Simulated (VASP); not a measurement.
# Co (P6_3/mmc) in VASP: single point with PBE

Aim: the single point of Co with PBE.

All numbers are computed with VASP 6.6.1; they aren't measurements. Logs are shortened: lines on timing, memory, paths and dates and some standing lists are left out, and cuts for length are marked.

**1. The cell of the first run**

The structure is hexagonal, space group P6_3/mmc (No. 194). The conventional cell has a = 2.507 Å, b = 2.507 Å, c = 4.070 Å, α = 90.00°, β = 90.00°, γ = 120.00°. Within 3.3 Å of Co (site symmetry -6m2) lie 12 Co at 2.50 to 2.51 Å.

**2. Single point, PBE**

The input, INCAR:

```
PREC     = Accurate       # precision mode
ENCUT    = 690            # plane-wave cutoff, eV
EDIFF    = 1E-6           # SCF threshold, eV
ISMEAR   = -1             # smearing method
SIGMA    = 0.1            # smearing width, eV
LREAL    = F              # projectors in reciprocal space
LASPH    = T              # aspherical terms in the spheres
NELM     = 120            # most SCF steps
ALGO     = Normal         # electronic algorithm
ISIF     = 2              # what is computed and relaxed
LWAVE    = F              # write WAVECAR
LCHARG   = T              # write CHGCAR
GGA      = PE             # functional
LELF     = T              # ELF
LVHAR    = T            
NBANDS   = 24             # bands
GGA_COMPAT= F
```

The input, KPOINTS:

```
Automatic mesh
0
Gamma
  12 12 7
```

The input, POSCAR:

```
Co
1.0
    2.5074000000      0.0000000000      0.0000000000
   -1.2537000000      2.1714720000      0.0000000000
    0.0000000000      0.0000000000      4.0699000000
Co
2
Direct
    0.3333333333      0.6666666667      0.2500000000
    0.6666666667      0.3333333333      0.7500000000
```

Potentials or basis: VASP PAW PBE potentials, release 64 (Co_sv).

Started as:

```sh
$ cat potpaw_PBE.64/Co_sv/POTCAR > POTCAR
$ mpirun -np 1 vasp_std > vasp.out
```

OUTCAR:

```text
PREC = Accurate
   ENCUT = 690
   EDIFF = 1E-6
   ISMEAR = -1
   LREAL = F
   LASPH = T
   NELM = 120
   ISIF = 2
   GGA = PE

 ion  position               nearest neighbor table
   1  0.333  0.667  0.250-   2 2.50   2 2.50   2 2.50   2 2.50   2 2.50   2 2.50
   2  0.667  0.333  0.750-   1 2.50   1 2.50   1 2.50   1 2.50   1 2.50   1 2.50

  LATTYP: Found a hexagonal cell.
 ALAT       =     2.5074000000
 C/A-ratio  =     1.6231554598

  Lattice vectors:

 A1 = (   2.5074000000,   0.0000000000,   0.0000000000)
 A2 = (  -1.2537000000,   2.1714720000,   0.0000000000)
 A3 = (   0.0000000000,   0.0000000000,   4.0699000000)

Analysis of symmetry for initial positions (statically):
=====================================================================
 Subroutine PRICEL returns:
 Original cell was already a primitive cell.

 Routine SETGRP: Setting up the symmetry group for a
 hexagonal supercell.

 Subroutine GETGRP returns: Found 24 space group operations
 (whereof 12 operations were pure point group operations)
 out of a pool of 24 trial point group operations.

The static configuration has the point symmetry D_3d.
 The point group associated with its full space group is D_6h.

Analysis of symmetry for dynamics (positions and initial velocities):
=====================================================================
 Subroutine PRICEL returns:
 Original cell was already a primitive cell.

 Routine SETGRP: Setting up the symmetry group for a
 hexagonal supercell.

 Subroutine GETGRP returns: Found 24 space group operations
 (whereof 12 operations were pure point group operations)
 out of a pool of 24 trial point group operations.

The dynamic configuration has the point symmetry D_3d.
 The point group associated with its full space group is D_6h.

 Subroutine INISYM returns: Found 24 space group operations
 (whereof 12 operations are pure point group operations),
 and found     1 'primitive' translations

----------------------------------------------------------------------------------------

                                     Primitive cell

  volume of cell :      22.1596

  direct lattice vectors                    reciprocal lattice vectors
     2.507400000  0.000000000  0.000000000     0.398819494  0.230258553  0.000000000
    -1.253700000  2.171472000  0.000000000     0.000000000  0.460517105  0.000000000
     0.000000000  0.000000000  4.069900000     0.000000000  0.000000000  0.245706283

[... 79 lines left out ...]
   LSORBIT =      F    spin-orbit coupling
   LASPH  =      T    aspherical Exc in radial PAW
   ENCUT  =  690.0 eV  50.71 Ry    7.12 a.u.   5.37  5.37  8.72*2*pi/ulx,y,z
   NELM   =    120;   NELMIN=  2; NELMDL= -5     # of ELM steps
   EDIFF  = 0.1E-05   stopping-criterion for ELM
   LREAL  =      F    real-space projection
   EDIFFG = 0.1E-04   stopping-criterion for IOM
   NSW    =      0    number of steps for IOM
   IBRION =     -1    ionic relax: 0-MD 1-quasi-New 2-CG
   NFREE  =      0    steps in history (QN), initial steepest desc. (CG)
   ISIF   =      2    stress and relaxation
   ISYM   =      2    0-nonsym 1-usesym 2-fastsym
   POTIM  = 0.5000    time-step for ionic-motion
   TEBEG  =    0.0;   TEEND  =   0.0 temperature during run
   PSTRESS=    0.0 pullay stress
   NELECT =      34.0000    total number of electrons
   NUPDOWN=      -1.0000    fix difference up-down
   EMIN   =  10.00;   EMAX   =-10.00  energy-range for DOS
   EFERMI =   0.00;   METHOD = LEGACY
   ISMEAR =    -1;   SIGMA  =   0.10  broadening in eV -4-tet -1-fermi 0-gaus
   EFERMI_NEDOS =   21; number of points for ismear=-14 and -15
   IALGO  =     38    algorithm
   IMIX   =      4    mixing-type and parameters
     AMIX     =   0.40;   BMIX     =  1.00
     AMIX_MAG =   1.60;   BMIX_MAG =  1.00
  volume/ion in A,a.u.               =      11.08        74.77
  Fermi-wavevector in a.u.,A,eV,Ry     =   1.888197  3.568175 48.508680  3.565287
  Thomas-Fermi vector in A             =   2.930067
   LORBIT       =      0    0 simple, 1 ext, 2 COOP (PROOUT), +10 PAW based schemes
   GGA     = PE    functional components
   LHFCALC =     F    Hartree Fock is set to
   AEXX    =    0.0000 exact exchange contribution
   IVDW    =     0    specifies the selected vdW correction
   LEPSILON=     F    determine dielectric tensor
   LRPA    =     F    only Hartree local field effects (RPA)
 non-spin polarized calculation
  energy-cutoff  :      690.00
  volume of cell :       22.16
 maximum number of plane-waves:       941
 NGX is ok and might be reduce to    24
   NGX = 11   NGY = 11   NGZ = 17

 number of electron      33.9999998 magnetization

 Free energy of the ion-electron system (eV)
  ---------------------------------------------------
  ext. energy  EPLUGINS =         0.00000000
  ---------------------------------------------------
  free energy    TOTEN  =       -13.82786591 eV

  energy without entropy =      -13.63539763  energy(sigma->0) =      -13.73163177

 E-fermi :  11.5815     XC(G=0): -13.7803

 val. band max:       11.5783782224   @ k =   0.1667   0.0833   0.4286
 cond. band min:      11.5851958209   @ k =   0.1667   0.1667   0.4286
 fundamental gap:      0.0068175985
 Fermi energy:        11.5815489552

 k-point     1 :       0.0000    0.0000    0.0000
  band No.  band energies     occupation
      1     -83.4582      2.00000
      2     -83.4059      2.00000
      3     -46.8723      2.00000
      4     -46.5918      2.00000
      5     -46.5918      2.00000
      6     -46.5603      2.00000
[... 637 lines left out ...]
     23      27.0410      0.00000
     24      28.0859      0.00000

 [... further k-points ...]

------------------------ aborting loop because EDIFF is reached ----------------------------------------

  FORCE on cell =-STRESS in cart. coord.  units (eV):
  Direction    XX          YY          ZZ          XY          YZ          ZX
  --------------------------------------------------------------------------------------
  -------------------------------------------------------------------------------------
  Total       -2.0417072     -2.0417070     -2.3312335      0.0000000      0.0000000      0.0000000
  in kB     -147.6190627   -147.6190494   -168.5523296      0.0000000      0.0000000      0.0000000
  external PRESSURE =    -154.5968139 kB  Pullay stress =       0.0000000 kB

 VOLUME and BASIS-vectors are now :
 -----------------------------------------------------------------------------
  energy-cutoff  :      690.00
  volume of cell :       22.16
      direct lattice vectors                 reciprocal lattice vectors
     2.507400000  0.000000000  0.000000000     0.398819494  0.230258553  0.000000000
    -1.253700000  2.171472000  0.000000000     0.000000000  0.460517105  0.000000000
     0.000000000  0.000000000  4.069900000     0.000000000  0.000000000  0.245706283

 POSITION                                       TOTAL-FORCE (eV/Angst)
 -----------------------------------------------------------------------------------
     -0.00000      1.44765      1.01747        -0.000000      0.000000      0.000000
      1.25370      0.72382      3.05242         0.000000     -0.000000      0.000000
 -----------------------------------------------------------------------------------
    total drift:                               -0.000000      0.000000     -0.000000

  FREE ENERGIE OF THE ION-ELECTRON SYSTEM (eV)
  ---------------------------------------------------
  free  energy   TOTEN  =       -13.8278659079 eV

  energy  without entropy=      -13.6353976279  energy(sigma->0) =      -13.73163177
```

OSZICAR:

```text
N       E                     dE             d eps       ncg     rms          rms(c)
DAV:   1     0.662675353869E+03    0.66268E+03   -0.23722E+04  4552   0.510E+03
DAV:   2     0.360706552657E+02   -0.62660E+03   -0.60511E+03  5352   0.108E+03
DAV:   3    -0.154655664621E+02   -0.51536E+02   -0.50621E+02  4688   0.286E+02
DAV:   4    -0.164760424703E+02   -0.10105E+01   -0.10087E+01  5272   0.417E+01
DAV:   5    -0.165604297573E+02   -0.84387E-01   -0.84387E-01  5088   0.162E+01    0.161E+01
DAV:   6    -0.147191303711E+02    0.18413E+01   -0.18444E+01  4528   0.120E+02    0.135E+01
DAV:   7    -0.138451312795E+02    0.87400E+00   -0.36317E+00  4464   0.532E+01    0.122E+00
DAV:   8    -0.138323532410E+02    0.12778E-01   -0.65041E-02  5136   0.395E+00    0.522E-01
DAV:   9    -0.138278395939E+02    0.45136E-02   -0.76277E-03  5296   0.313E+00    0.141E-01
DAV:  10    -0.138278789750E+02   -0.39381E-04   -0.36044E-04  5520   0.373E-01    0.547E-02
DAV:  11    -0.138278652474E+02    0.13728E-04   -0.41545E-05  4904   0.101E-01    0.120E-02
DAV:  12    -0.138278659079E+02   -0.66055E-06   -0.34803E-06  3456   0.409E-02
   1 F= -.13827866E+02 E0= -.13731632E+02  d E =-.192468E+00
```

It took 35 s on 1 thread of AMD EPYC 9R45 (Zen 5), shared host; peak memory 0.14 GiB.

What came out:

| Quantity | Value |
| --- | --- |
| Free energy | -13.8279 eV |
| Pressure | -15.5 GPa |
| Band gap on the k mesh | zero (bands 17 and 18 overlap by 1.35 eV) |

Stress tensor (GPa, compression positive):
```
-14.76   0.00   0.00
  0.00 -14.76   0.00
  0.00   0.00 -16.86
```

Caveat: the cell stands under tension; the run has no spin polarisation.
